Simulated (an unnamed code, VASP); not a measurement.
## Two plane-wave programs on BN

The input INCAR:

```
  PREC = Accurate
  ENCUT = 600
  EDIFF = 1E-6
  ISMEAR = 0
  SIGMA = 0.05
  LREAL = False
  LASPH = True
  NELM = 120
  ALGO = Normal
  ISIF = 2
  LWAVE = False
  LCHARG = False
  GGA = PE
  NBANDS = 16
  GGA_COMPAT = False
```

Contents of KPOINTS:

```
regular mesh
0
Gamma
  10 10 6
```

The input POSCAR:

```
BN
1.0
    0.0000000000     -1.8130010000     -1.8130010000
    0.0000000000      1.8130010000     -1.8130010000
    3.6260020000      0.0000000000      0.0000000000
B N
2 2
Direct
    0.5482625216      0.4517374784      0.5000000000
   -0.0482625216      0.0482625216      0.0000000000
    0.0428797625      0.5428797625      0.2500000000
    0.4571202375     -0.0428797625      0.7500000000
```

Input for the unnamed code:

```yaml
crystal:
  lattice:
    - [0.0, -1.813001, -1.813001]
    - [0.0, 1.813001, -1.813001]
    - [3.626002, 0.0, 0.0]
  atoms:
    - { symbol: B, position: [0.5482625216, 0.4517374784, 0.5] }
    - { symbol: B, position: [-0.0482625216, 0.0482625216, 0.0] }
    - { symbol: "N", position: [0.0428797625, 0.5428797625, 0.25] }
    - { symbol: "N", position: [0.4571202375, -0.0428797625, 0.75] }
basis:
  ecutwfc: 420
kpoints:
  mp_grid: { grid: [10, 10, 6] }
hamiltonian:
  xc: pbe
scf:
  occupations: { method: gaussian, width: 0.05 }
output:
  forces: true
  stress: true
  eigenvalues: true
```

Change from the starting cell: mode 4 (694.6 1/cm) frozen in, largest displacement +0.175 Å.

Alike in both runs: task single point; functional PBE; k mesh 10 × 10 × 6; occupations gaussian, width 0.05 eV; no spin polarisation.

|  | VASP | unnamed code |
| --- | --- | --- |
| version | VASP 6.6.1 | unnamed code |
| potentials or method | VASP PAW PBE potentials, release 64 (B, N) | scalar-relativistic, plane waves, PAW |
| plane-wave cutoff (eV) | 600 | 420 |
| valence electrons in the cell | 16 | 16 |

```csv
,VASP,unnamed code,unnamed code less VASP
gap on the k mesh at the Fermi level (eV),3.45,3.46,+0.009
least direct gap on the mesh (eV),3.86,3.87,+0.006
pressure (GPa),-1.3,-1.2,+0.09
"traceless stress, the component that is largest in VASP (GPa)",6.46,6.45,-0.014
rms of the force components (eV/Å),2.044,2.044,+0.0001
```

Atom by atom the forces differ by 0.005 eV/Å (rms over components). The functional is the same, so the differences come from potentials, cutoffs and numerics.

How long it took:

|  | unnamed code | VASP |
| --- | --- | --- |
| wall time | 1.5 s | not given |
| run on | 2 threads | 1 core |
| processor | Arm Neoverse V2 | AMD EPYC 7R13 (Zen 3) |
| launch command | `dft run input.yaml --threads 2 --pin off --max-ram 5120MiB --backend cpu --events-out ev --progress --plain --runs-dir out` | `mpirun -np 1 vasp_std > vasp.out` |

Each run was timed once on a shared host, so it is rough. A run may also have computed things that aren't shown. The unnamed code was a development build.
